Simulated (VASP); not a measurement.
Write the native input for VASP 6.6.1 that does the following.

```
Task                   : single point
Functional             : PBE
Potentials or basis    : VASP PAW PBE potentials, release 64 (Be, Te, Se)
Cutoff                 : 600 eV
k mesh                 : 3 × 3 × 3
Occupations            : gaussian, width 0.15 eV
Spin                   : no spin polarisation
Dipole correction      : no
Further INCAR settings : ALGO = Normal; EDIFF = 1e-06; NBANDS = 26
```

The structure of Be4TeSe3 lies in POSCAR:

```
Be4TeSe3
1.0
   -3.6448211022      3.6448211022      3.3943210821
    3.6448211022     -3.6448211022      3.3943210821
    3.6448211022      3.6448211022     -3.3943210821
Be Te Se
4 1 3
Direct
    0.0000000000      0.6831030314      0.6831030314
    0.0000000000      0.3168969686      0.3168969686
    0.3168969686      0.0000000000      0.3168969686
    0.6831030314      0.0000000000      0.6831030314
    0.0000000000      0.0000000000      0.0000000000
    0.7500000000      0.2500000000      0.5000000000
    0.2500000000      0.7500000000      0.5000000000
    0.5000000000      0.5000000000      0.0000000000
```

The cell was generated, and may not be a known phase.

These files were run (other wordings do the same):

INCAR

```
PREC = Accurate ; ENCUT = 600
EDIFF = 1E-6 ; ISMEAR = 0
SIGMA = 0.15 ; LREAL = False
LASPH = True ; NELM = 120
ALGO = Normal ; ISIF = 2
LWAVE = False ; LCHARG = False
GGA = PE ; NBANDS = 26
GGA_COMPAT = False
```

KPOINTS

```
Automatic mesh
0
Gamma
  3 3 3
```

Potentials or basis: VASP PAW PBE potentials, release 64 (Be, Te, Se).

Launch:

```sh
$ cat potpaw_PBE.64/Be/POTCAR potpaw_PBE.64/Te/POTCAR potpaw_PBE.64/Se/POTCAR > POTCAR
$ mpirun -np 1 vasp_std > vasp.out
```

It gave:

The pressure is 0.2 GPa, the largest force is 0.020 eV/Å and the band gap on the k mesh is zero (bands 16 and 17 overlap by 0.34 eV).

Caveat: the k points lie up to 0.42 Å⁻¹ apart; semilocal functionals underestimate gaps, and a narrow one can read as zero; spin-orbit coupling is left out, which moves the levels of the heavy elements.

Run time: 44 s on 1 thread of Intel Xeon 8481C, with other jobs on the host, peak memory 0.35 GiB.
